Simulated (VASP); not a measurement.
# Sc (P6_3/mmc) in VASP: a series of runs

The runs below take Sc through single point, relaxation of cell and atoms, with PBE.

All numbers are computed with VASP 6.6.1; they aren't measurements. Logs are shortened: lines on timing, memory, paths and dates and some standing lists are left out, and cuts for length are marked.

### 1 The cell of the first run

Symmetry: P6_3/mmc, No. 194, hexagonal system. The conventional cell has a = 3.320 Å, b = 3.320 Å, c = 5.163 Å, α = 90.00°, β = 90.00°, γ = 120.00°. Sc (site symmetry -6m2) has 12 Sc at 3.22 to 3.32 Å within 4.2 Å.

### 2 Single point, PBE

INCAR

```
ALGO = Normal
EDIFF = 1E-6
ENCUT = 520
GGA = PE
ISIF = 2
ISMEAR = 0
LASPH = T
LCHARG = T
LELF = T
LREAL = F
LVHAR = T
LWAVE = F
NBANDS = 18
NELM = 60
PREC = Accurate
SIGMA = 0.1
```

KPOINTS

```
k-points
0
Gamma
  15 15 8
```

POSCAR

```
Sc
1.0
    3.3199475535      0.0000000000      0.0000000000
   -1.6599737768      2.8751589206      0.0000000000
    0.0000000000      0.0000000000      5.1627510133
Sc
2
Direct
    0.3333333333      0.6666666667      0.2500000000
    0.6666666667      0.3333333333      0.7500000000
```

Potentials or basis: VASP PAW PBE potentials, release 64 (Sc_sv).

On the command line:

```sh
$ cat potpaw_PBE.64/Sc_sv/POTCAR > POTCAR
$ mpirun -np 1 vasp_std > vasp.out
```

OUTCAR:

```text
EDIFF = 1E-6
   ENCUT = 520
   GGA = PE
   ISIF = 2
   ISMEAR = 0
   LASPH = T
   LREAL = F
   NELM = 60
   PREC = Accurate

 ion  position               nearest neighbor table
   1  0.333  0.667  0.250-   2 3.22   2 3.22   2 3.22   2 3.22   2 3.22   2 3.22
   2  0.667  0.333  0.750-   1 3.22   1 3.22   1 3.22   1 3.22   1 3.22   1 3.22

  LATTYP: Found a hexagonal cell.
 ALAT       =     3.3199475535
 C/A-ratio  =     1.5550700516

  Lattice vectors:

 A1 = (   3.3199475535,   0.0000000000,   0.0000000000)
 A2 = (  -1.6599737768,   2.8751589206,   0.0000000000)
 A3 = (   0.0000000000,   0.0000000000,   5.1627510133)

Analysis of symmetry for initial positions (statically):
=====================================================================
 Subroutine PRICEL returns:
 Original cell was already a primitive cell.

 Routine SETGRP: Setting up the symmetry group for a
 hexagonal supercell.

 Subroutine GETGRP returns: Found 24 space group operations
 (whereof 12 operations were pure point group operations)
 out of a pool of 24 trial point group operations.

The static configuration has the point symmetry D_3d.
 The point group associated with its full space group is D_6h.

Analysis of symmetry for dynamics (positions and initial velocities):
=====================================================================
 Subroutine PRICEL returns:
 Original cell was already a primitive cell.

 Routine SETGRP: Setting up the symmetry group for a
 hexagonal supercell.

 Subroutine GETGRP returns: Found 24 space group operations
 (whereof 12 operations were pure point group operations)
 out of a pool of 24 trial point group operations.

The dynamic configuration has the point symmetry D_3d.
 The point group associated with its full space group is D_6h.

 Subroutine INISYM returns: Found 24 space group operations
 (whereof 12 operations are pure point group operations),
 and found     1 'primitive' translations

----------------------------------------------------------------------------------------

                                     Primitive cell

  volume of cell :      49.2804

  direct lattice vectors                    reciprocal lattice vectors
     3.319947554  0.000000000  0.000000000     0.301209578  0.173903431  0.000000000
    -1.659973777  2.875158921  0.000000000     0.000000000  0.347806861  0.000000000
     0.000000000  0.000000000  5.162751013     0.000000000  0.000000000  0.193695183
[... 76 lines left out ...]
   ISTART =      0    job   : 0-new  1-cont  2-samecut
   ICHARG =      2    charge: 1-file 2-atom 10-const
   ISPIN  =      1    spin polarized calculation?
   LNONCOLLINEAR =      F non collinear calculations
   LSORBIT =      F    spin-orbit coupling
   LASPH  =      T    aspherical Exc in radial PAW
   ENCUT  =  520.0 eV  38.22 Ry    6.18 a.u.   6.17  6.17  9.60*2*pi/ulx,y,z
   NELM   =     60;   NELMIN=  2; NELMDL= -5     # of ELM steps
   EDIFF  = 0.1E-05   stopping-criterion for ELM
   LREAL  =      F    real-space projection
   EDIFFG = 0.1E-04   stopping-criterion for IOM
   NSW    =      0    number of steps for IOM
   IBRION =     -1    ionic relax: 0-MD 1-quasi-New 2-CG
   NFREE  =      0    steps in history (QN), initial steepest desc. (CG)
   ISIF   =      2    stress and relaxation
   ISYM   =      2    0-nonsym 1-usesym 2-fastsym
   POTIM  = 0.5000    time-step for ionic-motion
   TEBEG  =    0.0;   TEEND  =   0.0 temperature during run
   PSTRESS=    0.0 pullay stress
   NELECT =      22.0000    total number of electrons
   NUPDOWN=      -1.0000    fix difference up-down
   EMIN   =  10.00;   EMAX   =-10.00  energy-range for DOS
   EFERMI =   0.00;   METHOD = LEGACY
   ISMEAR =     0;   SIGMA  =   0.10  broadening in eV -4-tet -1-fermi 0-gaus
   EFERMI_NEDOS =   21; number of points for ismear=-14 and -15
   IALGO  =     38    algorithm
   IMIX   =      4    mixing-type and parameters
     AMIX     =   0.40;   BMIX     =  1.00
     AMIX_MAG =   1.60;   BMIX_MAG =  1.00
  volume/ion in A,a.u.               =      24.64       166.28
  Fermi-wavevector in a.u.,A,eV,Ry     =   1.251193  2.364412 21.299702  1.565484
  Thomas-Fermi vector in A             =   2.385152
   LORBIT       =      0    0 simple, 1 ext, 2 COOP (PROOUT), +10 PAW based schemes
   GGA     = PE    functional components
   LHFCALC =     F    Hartree Fock is set to
   AEXX    =    0.0000 exact exchange contribution
   IVDW    =     0    specifies the selected vdW correction
   LEPSILON=     F    determine dielectric tensor
   LRPA    =     F    only Hartree local field effects (RPA)
 non-spin polarized calculation
 Gauss-broadening in eV      SIGMA  =   0.10
  energy-cutoff  :      520.00
  volume of cell :       49.28
 maximum number of plane-waves:      1345
 NGX is ok and might be reduce to    28

 number of electron      21.9999995 magnetization

 Free energy of the ion-electron system (eV)
  ---------------------------------------------------
  ext. energy  EPLUGINS =         0.00000000
  ---------------------------------------------------
  free energy    TOTEN  =       -12.50822016 eV

  energy without entropy =      -12.48741912  energy(sigma->0) =      -12.49781964

 E-fermi :   3.6810     XC(G=0):  -9.8781

 val. band max:        3.6804847111   @ k =   0.4000   0.2000   0.3750
 cond. band min:       3.6821940592   @ k =   0.4000  -0.0000   0.2500
 fundamental gap:      0.0017093481
 Fermi energy:         3.6809857256

 k-point     1 :       0.0000    0.0000    0.0000
  band No.  band energies     occupation
      1     -45.7358      2.00000
      2     -45.6643      2.00000
      3     -24.5658      2.00000
      4     -24.2248      2.00000
      5     -24.2248      2.00000
      6     -24.1577      2.00000
[... 481 lines left out ...]
      5     -24.3531      2.00000
      6     -24.3502      2.00000
[... 10 lines left out ...]
     17       7.4561      0.00000
     18       7.5780      0.00000

 [... further k-points ...]
[... 5 lines left out ...]
  --------------------------------------------------------------------------------------
  -------------------------------------------------------------------------------------
  Total        0.0006554      0.0006554      0.0049280     -0.0000000      0.0000000     -0.0000000
  in kB        0.0213092      0.0213092      0.1602163     -0.0000000      0.0000000     -0.0000000
  external PRESSURE =       0.0676116 kB  Pullay stress =       0.0000000 kB

 VOLUME and BASIS-vectors are now :
 -----------------------------------------------------------------------------
  energy-cutoff  :      520.00
  volume of cell :       49.28
      direct lattice vectors                 reciprocal lattice vectors
     3.319947554  0.000000000  0.000000000     0.301209578  0.173903431  0.000000000
    -1.659973777  2.875158921  0.000000000     0.000000000  0.347806861  0.000000000
     0.000000000  0.000000000  5.162751013     0.000000000  0.000000000  0.193695183

 POSITION                                       TOTAL-FORCE (eV/Angst)
 -----------------------------------------------------------------------------------
     -0.00000      1.91677      1.29069         0.000000     -0.000000      0.000000
      1.65997      0.95839      3.87206        -0.000000      0.000000      0.000000
 -----------------------------------------------------------------------------------
    total drift:                               -0.000000      0.000000     -0.000000

  FREE ENERGIE OF THE ION-ELECTRON SYSTEM (eV)
  ---------------------------------------------------
  free  energy   TOTEN  =       -12.5082201564 eV

  energy  without entropy=      -12.4874191235  energy(sigma->0) =      -12.49781964
```

stdout:

```text
POSCAR found type information on POSCAR Sc
 POSCAR found :  1 types and       2 ions
 scaLAPACK will be used
 LDA part: xc-table for (Slater+PW92), standard interpolation
 POSCAR, INCAR and KPOINTS ok, starting setup
 FFT: planning ... GRIDC
 FFT: planning ... GRID_SOFT
 FFT: planning ... GRID
 WAVECAR not read
 entering main loop
```

Wall time 51 s (1 thread of AMD EPYC 9R45 (Zen 5), shared host); peak memory 0.21 GiB.

What came out:

| Item | Value |
| --- | --- |
| Free energy | -12.5082 eV |
| Pressure | 0.0 GPa |
| Band gap on the k mesh | zero (bands 11 and 12 overlap by 1.49 eV) |

### 3 Relaxation of cell and atoms, PBE

INCAR

```
SYSTEM = Sc
ALGO     = Fast           ! electronic algorithm
EDIFF    = 1E-6           ! SCF threshold, eV
EDIFFG   = -0.005         ! ionic threshold
ENCUT    = 600            ! plane-wave cutoff, eV
GGA      = PE             ! functional
IBRION   = 2              ! ionic algorithm
ISIF     = 3              ! what is computed and relaxed
ISMEAR   = 0              ! smearing method
LASPH    = .True.         ! aspherical terms in the spheres
LCHARG   = .False.        ! write CHGCAR
LREAL    = .False.        ! projectors in reciprocal space
LWAVE    = .False.        ! write WAVECAR
NELM     = 80             ! most SCF steps
NSW      = 100            ! ionic steps
PREC     = Accurate       ! precision mode
SIGMA    = 0.1            ! smearing width, eV
```

KPOINTS

```
k-points
0
Gamma
  15 15 8
  0 0 0
```

POSCAR

```
Sc
1.0
    3.2893584028      0.0000000000      0.0000000000
   -1.6446792014      2.8486679390      0.0000000000
    0.0000000000      0.0000000000      5.2648487340
Sc
2
Direct
    0.3333333333      0.6666666667      0.2500000000
    0.6666666667      0.3333333333      0.7500000000
```

Potentials or basis: VASP PAW PBE potentials, release 64 (Sc_sv).

On the command line:

```sh
$ cat potpaw_PBE.64/Sc_sv/POTCAR > POTCAR
$ mpirun -np 1 vasp_std > vasp.out
```

Run time: 3.5 min. Hardware: 1 thread of AMD EPYC 9R45 (Zen 5), shared host; peak memory 0.24 GiB.

The run converged. Its results:

- Free energy: -12.5086 eV
- Energy gained by relaxing: 3.1 meV/atom
- Ionic steps: 7
- Pressure after relaxing: 0.0 GPa
- Band gap on the k mesh: zero (bands 11 and 12 overlap by 1.48 eV)

The path:
| step | energy change (eV) | largest force (eV/Å) | pressure (GPa) | volume (Å³) |
| --- | --- | --- | --- | --- |
| 1 | 0.0000 | 0.0000 | 0.09 | 49.33 |
| 2 | -0.0049 | 0.0000 | -0.08 | 49.42 |
| 3 | -0.0061 | 0.0000 | -0.16 | 49.48 |
| 4 | -0.0062 | 0.0000 | -0.16 | 49.49 |
| 5 | -0.0062 | 0.0000 | -0.17 | 49.49 |
| 6 | -0.0062 | 0.0000 | 0.06 | 49.27 |
| 7 | -0.0062 | 0.0000 | 0.00 | 49.33 |

Final structure:
```
Sc
1.0
     3.32029    0.00000    0.00000
    -1.66014    2.87545    0.00000
     0.00000    0.00000    5.16717
Sc
2
Direct
  0.33333 0.66667 0.25000
  0.66667 0.33333 0.75000
```

Levels at points of the mesh, in eV from the Fermi level:
```csv
k point,band 8,band 9,band 10,band 11,band 12,band 13,band 14,band 15
"(0.00, 0.00, 0.00)",-27.81,-5.13,-1.63,0.62,1.59,1.59,1.85,2.04
"(0.00, 0.00, 0.50)",-27.88,-3.58,-3.58,0.98,0.98,1.50,1.50,1.50
```
